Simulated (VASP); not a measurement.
Si2Mo:

```
Mo Si
1.0
     4.58547    0.00000    0.00000
    -2.29274    3.97113    0.00000
     0.00000    0.00000    6.57976
Mo Si
3 6
Direct
  0.50000 0.50000 0.83333
  0.00000 0.50000 0.16667
  0.50000 0.00000 0.50000
  0.16387 0.32775 0.50000
  0.67225 0.83613 0.16667
  0.83613 0.16387 0.83333
  0.83613 0.67225 0.50000
  0.32775 0.16387 0.16667
  0.16387 0.83613 0.83333
```

| Item | Value |
| --- | --- |
| Program | VASP 6.6.1 |
| Task | relaxation of cell and atoms |
| Functional | revPBE |
| Dispersion | D3(BJ) |
| Potentials or basis | VASP PAW PBE potentials, release 64 (Mo_sv, Si) |
| Cutoff | 600 eV |
| k mesh | 7 × 7 × 4 |
| Occupations | fermi-dirac, width 0.05 eV |
| Spin | no spin polarisation |

At the start: pressure -8.6 GPa; volume 13.31 Å³/atom.

Q: Where does the relaxation end?

A: Over 5 steps the energy falls by 14.4 meV/atom and the volume is 12.79 Å³/atom (-3.9 %); space group P6_222 (No. 180, to 0.1 Å) before and after.

Step by step:
| step | energy change (eV) | largest force (eV/Å) | pressure (GPa) | volume (Å³) |
| --- | --- | --- | --- | --- |
| 1 | 0.0000 | 0.0016 | -8.56 | 119.81 |
| 2 | 0.2520 | 0.0374 | 17.80 | 107.90 |
| 3 | -0.1289 | 0.0125 | -0.17 | 115.25 |
| 4 | -0.1290 | 0.0129 | 0.01 | 115.16 |
| 5 | -0.1294 | 0.0016 | 0.02 | 115.14 |

Final structure:
```cif
data_structure
_symmetry_space_group_name_H-M 'P 1'
_symmetry_Int_Tables_number 1
_cell_length_a 4.5217
_cell_length_b 4.5217
_cell_length_c 6.5029
_cell_angle_alpha 90.000
_cell_angle_beta 90.000
_cell_angle_gamma 120.000
_cell_volume 115.14
loop_
_atom_site_label
_atom_site_type_symbol
_atom_site_fract_x
_atom_site_fract_y
_atom_site_fract_z
_atom_site_occupancy
Mo1 Mo 0.50000 0.50000 0.83333 1
Mo2 Mo 0.00000 0.50000 0.16667 1
Mo3 Mo 0.50000 0.00000 0.50000 1
Si1 Si 0.16381 0.32761 0.50000 1
Si2 Si 0.67239 0.83619 0.16667 1
Si3 Si 0.83619 0.16381 0.83333 1
Si4 Si 0.83619 0.67239 0.50000 1
Si5 Si 0.32761 0.16381 0.16667 1
Si6 Si 0.16381 0.83619 0.83333 1
```

Caveat: the dispersion term is far too large for a dense solid, which distorts pressure and volume; the PAW data sets were made with another functional, which shifts forces and pressure a little.

The revPBE+D3(BJ) cell relaxation behind this (9 atoms in its input) took 9.9 min on one MPI rank of virtual AMD Turin. Command: `mpirun -np 1 vasp_std > vasp.out`. The host was shared with other jobs, which can slow a run.
